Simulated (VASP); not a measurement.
The system is AlN.

```
CELL_PARAMETERS angstrom
3.08862 0.00000 -0.46329
-1.54431 2.67482 0.23165
-0.74154 0.00000 5.07558
ATOMIC_POSITIONS crystal
Al 0.33333 0.66667 0.00152
Al 0.66667 0.33333 0.50152
N 0.33333 0.66667 0.38348
N 0.66667 0.33333 0.88348
```

This cell differs from its parent crystal: engineering shear strain xz -0.3000, normal strain along z +0.0267.

| Property | Result |
| --- | --- |
| Program | VASP 6.6.1 |
| Task | relaxation of the atoms |
| Functional | LDA |
| Potentials or basis | VASP PAW LDA potentials, release 64 (Al, N) |
| Cutoff | 520 eV |
| k mesh | 9 × 9 × 6 |
| Occupations | gaussian, width 0.05 eV |
| Spin | no spin polarisation |

At the start: pressure 2.3 GPa; volume 10.25 Å³/atom.

Task: How do energy, volume and symmetry change on relaxing?

Result: Over 11 steps the energy falls by 71.0 meV/atom at a fixed cell; space group Cc (No. 9, to 0.1 Å) before and after.

Step by step:
| step | energy change (eV) | largest force (eV/Å) | pressure (GPa) |
| --- | --- | --- | --- |
| 1 | 0.0000 | 2.4447 | 2.29 |
| 2 | -0.1205 | 1.6683 | -3.37 |
| 3 | -0.2595 | 0.5533 | -2.51 |
| 4 | -0.2779 | 0.2017 | -3.52 |
| 5 | -0.2782 | 0.1586 | -3.44 |
| 6 | -0.2802 | 0.0936 | -3.52 |
| 7 | -0.2815 | 0.1584 | -3.67 |
| 8 | -0.2828 | 0.1060 | -3.66 |
| 9 | -0.2839 | 0.0278 | -3.64 |
| 10 | -0.2839 | 0.0279 | -3.64 |
| 11 | -0.2840 | 0.0056 | -3.62 |

Final structure:
```cif
data_structure
_symmetry_space_group_name_H-M 'P 1'
_symmetry_Int_Tables_number 1
_cell_length_a 3.1232
_cell_length_b 3.0973
_cell_length_c 5.1295
_cell_angle_alpha 81.600
_cell_angle_beta 106.843
_cell_angle_gamma 120.277
_cell_volume 41.01
loop_
_atom_site_label
_atom_site_type_symbol
_atom_site_fract_x
_atom_site_fract_y
_atom_site_fract_z
_atom_site_occupancy
Al1 Al 0.35071 0.66269 0.01008 1
Al2 Al 0.68802 0.33731 0.51008 1
N1 N 0.32528 0.68930 0.37492 1
N2 N 0.63598 0.31070 0.87492 1
```

Caveat: the cell differs from its parent crystal (engineering shear strain xz -0.3000, normal strain along z +0.0267).

The LDA relaxation behind this (4 atoms in its input) needed 2.2 min (wall time) on one MPI rank of Intel Xeon 6975P-C (Granite Rapids). The command was `mpirun -np 1 vasp_std > vasp.out`. The host was shared, so the time is rough.
